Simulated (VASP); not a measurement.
# BaF2: single point with PBE

The system is BaF2.

```xyz
3
Lattice="0.0000 3.2238 3.2238 3.2238 0.0000 3.2238 3.2238 3.2238 0.0000" Properties=species:S:1:pos:R:3 pbc="T T T"
Ba    0.0000    0.0000    0.0000
F     1.6119    1.6119    1.6119
F     4.8357    4.8357    4.8357
```

This cell differs from its parent crystal: volume scaled by 1.10.

* Program: VASP 6.6.1
* Task: single point
* Functional: PBE
* Potentials or basis: VASP PAW PBE potentials, release 64 (Ba_sv, F)
* Cutoff: 600 eV
* k mesh: 6 × 6 × 6
* Occupations: gaussian, width 0.02 eV
* Spin: no spin polarisation
* Dipole correction: no
* Further INCAR settings: ALGO = Normal; EDIFF = 1e-06; NBANDS = 19

* Pressure: -3.6 GPa
* Band gap on the k mesh: 6.25 eV, indirect (least direct gap 6.29 eV)

Levels at points of the mesh, in eV from the valence-band top:
| k point | band 10 | band 11 | band 12 | band 13 | band 14 | band 15 |
| --- | --- | --- | --- | --- | --- | --- |
| (0.00, 0.00, 0.00) | -0.03 | -0.03 | -0.03 | 6.25 | 8.72 | 8.72 |
| (0.50, 0.00, 0.00) | -0.33 | -0.17 | -0.17 | 8.41 | 8.68 | 8.68 |
| (0.50, 0.50, 0.00) | -0.23 | -0.23 | -0.04 | 7.00 | 8.41 | 9.94 |

Run time: 12 s on 1 thread of Intel(R) Xeon(R) 6975P-C (Granite Rapids), with other jobs on the host, peak memory 0.2 GiB.

Caveat: spin-orbit coupling is left out, which moves the levels of the heavy elements. A k mesh can miss the band edges.
